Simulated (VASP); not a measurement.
# MnO2 (P4_2/mnm) in VASP: settings compared, part 2 of 2

VASP 6.6.1. The steps go on from the part before.

### 3 Single point, PBEsol

The input, INCAR:

```
SYSTEM = MnO2
PREC     = Accurate       ! precision mode
ENCUT    = 700            ! plane-wave cutoff, eV
EDIFF    = 1E-6           ! SCF threshold, eV
ISMEAR   = -1             ! smearing method
SIGMA    = 0.05           ! smearing width, eV
LREAL    = .False.        ! projectors in reciprocal space
LASPH    = .True.         ! aspherical terms in the spheres
NELM     = 120            ! most SCF steps
ALGO     = Normal         ! electronic algorithm
ISIF     = 2              ! what is computed and relaxed
LWAVE    = .False.        ! write WAVECAR
LCHARG   = .True.         ! write CHGCAR
GGA      = PS             ! functional
LELF     = .True.         ! ELF
LVHAR    = .True.       
NBANDS   = 36             ! bands
GGA_COMPAT= .False.
```

The input, KPOINTS:

```
regular mesh
0
Gamma
  6 6 9
  0 0 0
```

The input, POSCAR:

```
MnO2
1.0
    4.4004184607      0.0000000000      0.0000000000
    0.0000000000      4.4004184607      0.0000000000
    0.0000000000      0.0000000000      2.8670779400
Mn O
2 4
Direct
    0.5000000000      0.5000000000      0.5000000000
    0.0000000000      0.0000000000      0.0000000000
    0.8049161500      0.1950838500      0.5000000000
    0.6950838500      0.6950838500      0.0000000000
    0.1950838500      0.8049161500      0.5000000000
    0.3049161500      0.3049161500      0.0000000000
```

Potentials or basis: VASP PAW PBE potentials, release 64 (Mn_sv, O).

On the command line:

```
$ cat potpaw_PBE.64/Mn_sv/POTCAR potpaw_PBE.64/O/POTCAR > POTCAR
$ mpirun -np 1 vasp_std > vasp.out
```

OUTCAR:

```text
SYSTEM = MnO2
   PREC = Accurate
   ENCUT = 700
   EDIFF = 1E-6
   ISMEAR = -1
   LREAL = .False.
   LASPH = .True.
   NELM = 120
   ISIF = 2
   GGA = PS

 ion  position               nearest neighbor table
   1  0.500  0.500  0.500-   4 1.88   6 1.88   4 1.88   6 1.88   5 1.90   3 1.90
   2  0.000  0.000  0.000-   3 1.88   5 1.88   3 1.88   5 1.88   4 1.90   6 1.90
   3  0.805  0.195  0.500-   2 1.88   2 1.88   1 1.90
   4  0.695  0.695  0.000-   1 1.88   1 1.88   2 1.90
   5  0.195  0.805  0.500-   2 1.88   2 1.88   1 1.90
   6  0.305  0.305  0.000-   1 1.88   1 1.88   2 1.90

  LATTYP: Found a simple tetragonal cell.
 ALAT       =     4.4004184607
 C/A-ratio  =     0.6515466576

  Lattice vectors:

 A1 = (   4.4004184607,   0.0000000000,   0.0000000000)
 A2 = (   0.0000000000,   4.4004184607,   0.0000000000)
 A3 = (   0.0000000000,   0.0000000000,   2.8670779400)

Analysis of symmetry for initial positions (statically):
=====================================================================
 Subroutine PRICEL returns:
 Original cell was already a primitive cell.

 Routine SETGRP: Setting up the symmetry group for a
 simple tetragonal supercell.

 Subroutine GETGRP returns: Found 16 space group operations
 (whereof  8 operations were pure point group operations)
 out of a pool of 16 trial point group operations.

The static configuration has the point symmetry D_2h.
 The point group associated with its full space group is D_4h.

Analysis of symmetry for dynamics (positions and initial velocities):
=====================================================================
 Subroutine PRICEL returns:
 Original cell was already a primitive cell.

 Routine SETGRP: Setting up the symmetry group for a
 simple tetragonal supercell.

 Subroutine GETGRP returns: Found 16 space group operations
 (whereof  8 operations were pure point group operations)
 out of a pool of 16 trial point group operations.

The dynamic configuration has the point symmetry D_2h.
[... 124 lines left out ...]
   EFERMI_NEDOS =   21; number of points for ismear=-14 and -15
   IALGO  =     38    algorithm
   IMIX   =      4    mixing-type and parameters
     AMIX     =   0.40;   BMIX     =  1.00
     AMIX_MAG =   1.60;   BMIX_MAG =  1.00
  volume/ion in A,a.u.               =       9.25        62.44
  Fermi-wavevector in a.u.,A,eV,Ry     =   1.622048  3.065226 35.797452  2.631038
  Thomas-Fermi vector in A             =   2.715724
   LORBIT       =      0    0 simple, 1 ext, 2 COOP (PROOUT), +10 PAW based schemes
   GGA     = PS    functional components
   LHFCALC =     F    Hartree Fock is set to
   AEXX    =    0.0000 exact exchange contribution
   IVDW    =     0    specifies the selected vdW correction
   LEPSILON=     F    determine dielectric tensor
   LRPA    =     F    only Hartree local field effects (RPA)
 non-spin polarized calculation
  energy-cutoff  :      700.00
  volume of cell :       55.52
 maximum number of plane-waves:      2368
 NGX is ok and might be reduce to    40

 number of electron      54.0000018 magnetization

 Free energy of the ion-electron system (eV)
  ---------------------------------------------------
  ext. energy  EPLUGINS =         0.00000000
  ---------------------------------------------------
  free energy    TOTEN  =       -49.71050131 eV

  energy without entropy =      -49.62955557  energy(sigma->0) =      -49.67002844

 E-fermi :   6.6615     XC(G=0): -12.3974

 val. band max:        6.6614347387   @ k =   0.3333   0.0000   0.3333
 cond. band min:       6.6657357861   @ k =   0.3333   0.0000   0.4444
 fundamental gap:      0.0043010475
 Fermi energy:         6.6615088224

 k-point     1 :       0.0000    0.0000    0.0000
  band No.  band energies     occupation
      1     -73.1247      2.00000
      2     -73.1214      2.00000
      3     -42.0723      2.00000
      4     -42.0723      2.00000
      5     -41.9437      2.00000
      6     -41.9437      2.00000
[... 925 lines left out ...]
     35      17.5875      0.00000
     36      17.5875      0.00000

 [... further k-points ...]
[... 5 lines left out ...]
  --------------------------------------------------------------------------------------
  -------------------------------------------------------------------------------------
  Total       -4.7063216     -4.7063216     -7.3375059      0.0000000      0.0000000      0.0000000
  in kB     -135.8203146   -135.8203146   -211.7539845      0.0000000      0.0000000      0.0000000
  external PRESSURE =    -161.1315379 kB  Pullay stress =       0.0000000 kB

 VOLUME and BASIS-vectors are now :
 -----------------------------------------------------------------------------
  energy-cutoff  :      700.00
  volume of cell :       55.52
      direct lattice vectors                 reciprocal lattice vectors
     4.400418461  0.000000000  0.000000000     0.227251115  0.000000000  0.000000000
     0.000000000  4.400418461  0.000000000     0.000000000  0.227251115  0.000000000
     0.000000000  0.000000000  2.867077940     0.000000000  0.000000000  0.348787170

 POSITION                                       TOTAL-FORCE (eV/Angst)
 -----------------------------------------------------------------------------------
      2.20021      2.20021      1.43354        -0.000000      0.000000      0.000000
      0.00000      0.00000      0.00000        -0.000000      0.000000      0.000000
      3.54197      0.85845      1.43354        -0.126017      0.126017      0.000000
      3.05866      3.05866      0.00000         0.126017      0.126017      0.000000
      0.85845      3.54197      1.43354         0.126017     -0.126017      0.000000
      1.34176      1.34176      0.00000        -0.126017     -0.126017      0.000000
 -----------------------------------------------------------------------------------
    total drift:                                0.000000      0.000000     -0.000000

  FREE ENERGIE OF THE ION-ELECTRON SYSTEM (eV)
  ---------------------------------------------------
  free  energy   TOTEN  =       -49.7105013101 eV

  energy  without entropy=      -49.6295555716  energy(sigma->0) =      -49.67002844
```

OSZICAR:

```text
N       E                     dE             d eps       ncg     rms          rms(c)
DAV:   1     0.109744322636E+04    0.10974E+04   -0.34268E+04  3752   0.329E+03
DAV:   2     0.760329423619E+02   -0.10214E+04   -0.98812E+03  3652   0.792E+02
DAV:   3    -0.537580504000E+02   -0.12979E+03   -0.12269E+03  4784   0.299E+02
DAV:   4    -0.636604247882E+02   -0.99024E+01   -0.97507E+01  6208   0.814E+01
DAV:   5    -0.650747638587E+02   -0.14143E+01   -0.14100E+01  6480   0.227E+01    0.383E+01
DAV:   6    -0.713929474439E+02   -0.63182E+01   -0.10456E+02  5728   0.161E+02    0.834E+01
DAV:   7    -0.504804691399E+02    0.20912E+02   -0.93273E+01  5500   0.148E+02    0.919E+00
DAV:   8    -0.496779794199E+02    0.80249E+00   -0.44671E+00  6136   0.283E+01    0.328E+00
DAV:   9    -0.497077967108E+02   -0.29817E-01   -0.40323E-01  6476   0.694E+00    0.141E+00
DAV:  10    -0.497117498264E+02   -0.39531E-02   -0.59028E-02  6648   0.317E+00    0.105E+00
DAV:  11    -0.497108294741E+02    0.92035E-03   -0.15406E-02  6508   0.206E+00    0.415E-01
DAV:  12    -0.497107125901E+02    0.11688E-03   -0.15761E-03  5820   0.575E-01    0.217E-01
DAV:  13    -0.497105813400E+02    0.13125E-03   -0.19992E-04  5932   0.159E-01    0.143E-01
DAV:  14    -0.497105022797E+02    0.79060E-04   -0.11316E-04  6088   0.188E-01    0.648E-02
DAV:  15    -0.497105022215E+02    0.58209E-07   -0.12894E-05  5216   0.478E-02    0.391E-02
DAV:  16    -0.497105013101E+02    0.91135E-06   -0.31748E-06  3212   0.327E-02
   1 F= -.49710501E+02 E0= -.49670028E+02  d E =-.809457E-01
```

stdout:

```text
POSCAR found type information on POSCAR MnO
 POSCAR found :  2 types and       6 ions
 scaLAPACK will be used
 -----------------------------------------------------------------------------
|                                                                             |
|                                                                             |
|     You enforced a specific xc type in the INCAR file but a different       |
|     I HOPE YOU KNOW WHAT YOU ARE DOING!                                     |
|                                                                             |
 -----------------------------------------------------------------------------

 LDA part: xc-table for (Slater+PW92), standard interpolation
 POSCAR, INCAR and KPOINTS ok, starting setup
 FFT: planning ... GRIDC
 FFT: planning ... GRID_SOFT
 FFT: planning ... GRID
 WAVECAR not read
 entering main loop
```

It took 6.7 min on 1 thread of AMD EPYC 7R43 (Zen 3), shared host; peak memory 0.22 GiB.

Results:

| Item | Value |
| --- | --- |
| Free energy | -49.7105 eV |
| Pressure | -16.1 GPa |
| Largest force | 0.178 eV/Å |
| Band gap on the k mesh | zero (bands 27 and 28 overlap by 0.96 eV) |

Forces on the atoms (eV/Å):
```
Mn   0.000  0.000  0.000
Mn   0.000  0.000  0.000
O   -0.126  0.126  0.000
O    0.126  0.126  0.000
O    0.126 -0.126  0.000
O   -0.126 -0.126  0.000
```

Stress tensor (GPa, compression positive):
```
-13.58   0.00   0.00
  0.00 -13.58   0.00
  0.00   0.00 -21.18
```

Caveat: the stress differs along the axes, from -21 to -14 GPa; the PAW data sets were made with another functional, which shifts forces and pressure a little; the run has no spin polarisation; semilocal functionals often make such compounds metallic where correlation or magnetic order opens a gap, which also shifts bond lengths. With open d or f shells a metallic result of PBEsol can be an artefact of self-interaction; +U or a hybrid may open a gap.

### 4 Single point, PBEsol, collinear spin, ferromagnetic start

This run uses another cell than the first one, of 8.70 Å³/atom.

The input, INCAR:

```
SYSTEM = MnO2
  PREC = Accurate
  ENCUT = 700
  EDIFF = 1E-6
  ISMEAR = -1
  SIGMA = 0.05
  LREAL = .False.
  LASPH = .True.
  NELM = 200
  ALGO = Normal
  ISIF = 2
  LWAVE = .False.
  LCHARG = .False.
  ISPIN = 2
  MAGMOM = 4 4 0 0 0 0
  LORBIT = 11
  LMAXMIX = 4
  GGA = PS
  NBANDS = 40
  GGA_COMPAT = .False.
```

KPOINTS is that of step 3.

Changes to POSCAR since step 3:

```diff
@@ -2,5 +2,5 @@
 1.0
-    4.4004184607      0.0000000000      0.0000000000
-    0.0000000000      4.4004184607      0.0000000000
-    0.0000000000      0.0000000000      2.8670779400
+    4.3105887966      0.0000000000      0.0000000000
+    0.0000000000      4.3105887966      0.0000000000
+    0.0000000000      0.0000000000      2.8085497226
 Mn O
```

On the command line:

```
$ cat potpaw_PBE.64/Mn_sv/POTCAR potpaw_PBE.64/O/POTCAR > POTCAR
$ mpirun -np 1 vasp_std > vasp.out
```

It took 3.5 min on 1 thread of AMD EPYC 9R45 (Zen 5), shared host; peak memory 0.34 GiB.

The run converged. Its results:

* Free energy: -50.6764 eV
* Pressure: 13.6 GPa
* Largest force: 0.248 eV/Å
* Net moment: 5.88 μB per cell
* Site moments: Mn +2.52; O +0.11 μB
* Valence electrons inside the program's atomic spheres: Mn 12.83; O 5.05

Forces on the atoms (eV/Å):
```
Mn   0.000  0.000  0.000
Mn   0.000  0.000  0.000
O   -0.175  0.175  0.000
O    0.175  0.175  0.000
O    0.175 -0.175  0.000
O   -0.175 -0.175  0.000
```

Stress tensor (GPa, compression positive):
```
13.41  0.00  0.00
 0.00 13.41  0.00
 0.00  0.00 13.90
```

Levels at points of the mesh, in eV from the Fermi level:
Spin up:
```csv
k point,band 28,band 29,band 30,band 31,band 32,band 33
"(0.00, 0.00, 0.00)",-1.55,-0.92,-0.03,-0.02,2.93,2.93
"(0.50, 0.00, 0.00)",-1.48,-0.71,-0.71,2.42,2.42,2.64
"(0.50, 0.50, 0.00)",-2.53,-0.01,-0.01,1.73,1.73,2.89
```
Spin down:
```tsv
k point	band 22	band 23	band 24	band 25	band 26	band 27
(0.00, 0.00, 0.00)	-1.23	-1.23	-0.64	-0.20	0.16	0.32
(0.50, 0.00, 0.00)	-3.25	-1.55	-1.55	0.59	0.59	0.99
(0.50, 0.50, 0.00)	-2.84	-2.26	-2.26	-0.14	-0.14	0.33
```

Caveat: the cell stands under pressure; the PAW data sets were made with another functional, which shifts forces and pressure a little; semilocal functionals often make such compounds metallic where correlation or magnetic order opens a gap, which also shifts bond lengths; the run started ferromagnetic, and an antiferromagnetic order may lie lower in energy.

### 5 Single point, PBE0, collinear spin, ferromagnetic start

Changes to POSCAR since step 4:

```diff
@@ -2,5 +2,5 @@
 1.0
-    4.3105887966      0.0000000000      0.0000000000
-    0.0000000000      4.3105887966      0.0000000000
-    0.0000000000      0.0000000000      2.8085497226
+    4.4004184607      0.0000000000      0.0000000000
+    0.0000000000      4.4004184607      0.0000000000
+    0.0000000000      0.0000000000      2.8670779400
 Mn O
```

The input, INCAR.step1:

```
SYSTEM = MnO2
ALGO = Normal
EDIFF = 1E-5
ENCUT = 520
GGA = PE
ISIF = 2
ISMEAR = -1
ISPIN = 2
KPAR = 8
LASPH = .True.
LMAXMIX = 4
LORBIT = 11
LREAL = .False.
LWAVE = .True.
MAGMOM = 4 4 0 0 0 0
NBANDS = 38
NELM = 150
PREC = Accurate
SIGMA = 0.05
```

The input, INCAR.step2:

```
SYSTEM = MnO2
AEXX = 0.25
ALGO = Normal
EDIFF = 1E-7
ENCUT = 520
GGA = PE
ISIF = 2
ISMEAR = -1
ISPIN = 2
ISTART = 1
KPAR = 8
LASPH = .True.
LCHARG = .True.
LHFCALC = .True.
LMAXMIX = 4
LORBIT = 11
LREAL = .False.
LVHAR = .True.
LWAVE = .False.
MAGMOM = 4 4 0 0 0 0
NBANDS = 38
NELM = 150
PREC = Accurate
PRECFOCK = Fast
SIGMA = 0.05
```

The input, KPOINTS:

```
k-points
0
Gamma
  4 4 6
  0 0 0
```

Potentials or basis: VASP PAW PBE potentials, release 64 (Mn_pv, O).

On the command line:

```
$ cat potpaw_PBE.64/Mn_pv/POTCAR potpaw_PBE.64/O/POTCAR > POTCAR
$ cp INCAR.step1 INCAR
$ mpirun -np 8 vasp_std > vasp.out
$ cp INCAR.step2 INCAR
$ mpirun -np 8 vasp_std > vasp.out
```

It took 14 min on 8 MPI ranks of Intel Xeon 6975P-C (Granite Rapids), shared host; peak memory 0.28 GiB.

Results (log left out):

```yaml
Free_energy: -68.1729 eV
Pressure: -2.5 GPa
Largest_force: 0.138 eV/Å
Band_gap_on_the_k_mesh: 1.53 eV
Net_moment: 6.00 μB per cell
Site_moments: Mn +2.94; O -0.00 μB
Valence_electrons_inside_the_program's_atomic_spheres: Mn 11.63; O 5.09
```

Forces in eV/Å, atoms in the order of the input:
```
Mn   0.000  0.000  0.000
Mn   0.000  0.000  0.000
O    0.098 -0.098  0.000
O   -0.098 -0.098  0.000
O   -0.098  0.098  0.000
O    0.098  0.098  0.000
```

Stress tensor (GPa, compression positive):
```
-2.57  0.00  0.00
 0.00 -2.57  0.00
 0.00  0.00 -2.32
```

Levels at points of the mesh, in eV from the valence-band top:
Spin up:
| k point | band 25 | band 26 | band 27 | band 28 | band 29 | band 30 | band 31 | band 32 |
| --- | --- | --- | --- | --- | --- | --- | --- | --- |
| (0.00, 0.00, 0.00) | -1.07 | -0.75 | -0.75 | -0.61 | 1.53 | 5.18 | 5.18 | 5.88 |
| (0.50, 0.00, 0.00) | -1.60 | -1.60 | -1.38 | -1.38 | 4.54 | 4.54 | 4.99 | 4.99 |
| (0.50, 0.50, 0.00) | -1.66 | -1.66 | -0.70 | -0.70 | 3.48 | 3.48 | 5.14 | 5.14 |
| (0.00, 0.00, 0.50) | -1.93 | -1.93 | -0.90 | -0.90 | 3.48 | 3.48 | 4.08 | 4.08 |
| (0.50, 0.00, 0.50) | -1.85 | -1.85 | -0.85 | -0.85 | 2.18 | 2.18 | 5.90 | 5.90 |
| (0.50, 0.50, 0.50) | -1.42 | -1.42 | -1.00 | -1.00 | 4.11 | 4.11 | 4.30 | 4.30 |
Spin down:
| k point | band 18 | band 19 | band 20 | band 21 | band 22 | band 23 | band 24 | band 25 | band 26 | band 27 |
| --- | --- | --- | --- | --- | --- | --- | --- | --- | --- | --- |
| (0.00, 0.00, 0.00) | -3.37 | -1.34 | -0.57 | -0.57 | 0.00 | 3.21 | 3.49 | 3.70 | 3.70 | 3.87 |
| (0.50, 0.00, 0.00) | -3.89 | -2.62 | -2.62 | -0.94 | -0.94 | 3.98 | 3.98 | 4.39 | 4.39 | 5.10 |
| (0.50, 0.50, 0.00) | -2.61 | -2.34 | -2.34 | -1.66 | -1.66 | 3.19 | 3.19 | 3.72 | 3.72 | 5.46 |
| (0.00, 0.00, 0.50) | -4.03 | -2.89 | -2.89 | -2.22 | -2.22 | 4.48 | 4.48 | 4.55 | 4.55 | 5.33 |
| (0.50, 0.00, 0.50) | -3.82 | -2.75 | -2.75 | -1.32 | -1.32 | 3.35 | 3.35 | 4.48 | 4.48 | 5.00 |
| (0.50, 0.50, 0.50) | -3.99 | -1.54 | -1.54 | -1.17 | -1.17 | 4.16 | 4.16 | 4.60 | 4.60 | 4.76 |

Caveat: the PAW data sets were made with another functional, which shifts forces and pressure a little; the run started ferromagnetic, and an antiferromagnetic order may lie lower in energy.

### 6 Summary

| level | potentials or basis | spin | cell | k mesh | cutoff (eV) | grid for exact exchange (PRECFOCK) | share of exact exchange | gap on the mesh (eV) | pressure (GPa) | moment (μB) | largest force (eV/Å) |
| --- | --- | --- | --- | --- | --- | --- | --- | --- | --- | --- | --- |
| PBEsol | VASP PAW PBE potentials, release 64 (Mn_pv, O) | collinear, antiferromagnetic start | a = 4.400, b = 4.400, c = 2.867 Å, 6 atoms | 6 × 6 × 9 | 520 | - | - | none | -5.6 | 0.00 | 0.09 |
| PBEsol | VASP PAW PBE potentials, release 64 (Mn_sv, O) | off | a = 4.400, b = 4.400, c = 2.867 Å, 6 atoms | 6 × 6 × 9 | 700 | - | - | none | -16.1 | - | 0.18 |
| PBEsol | VASP PAW PBE potentials, release 64 (Mn_sv, O) | collinear, ferromagnetic start | a = 4.311, b = 4.311, c = 2.809 Å, 6 atoms | 6 × 6 × 9 | 700 | - | - | none | 13.6 | 5.88 | 0.25 |
| PBE0 | VASP PAW PBE potentials, release 64 (Mn_pv, O) | collinear, ferromagnetic start | a = 4.400, b = 4.400, c = 2.867 Å, 6 atoms | 4 × 4 × 6 | 520 | Fast | 0.25 | 1.53 | -2.5 | 6.00 | 0.14 |

Alike in all rows: task single point; smearing fermi-dirac 0.05 eV.

Caveats: the PAW data sets were made with another functional, which shifts forces and pressure a little; semilocal functionals often make such compounds metallic where correlation or magnetic order opens a gap, which also shifts bond lengths (at least some runs); the run started ferromagnetic, and an antiferromagnetic order may lie lower in energy (at least some runs); the cell stands under tension (at least some runs); the stress differs along the axes, from -21 to -14 GPa (at least some runs); the cell stands under pressure (at least some runs).

Total energies depend on the potentials used, so only differences within one code and one set of settings carry meaning.
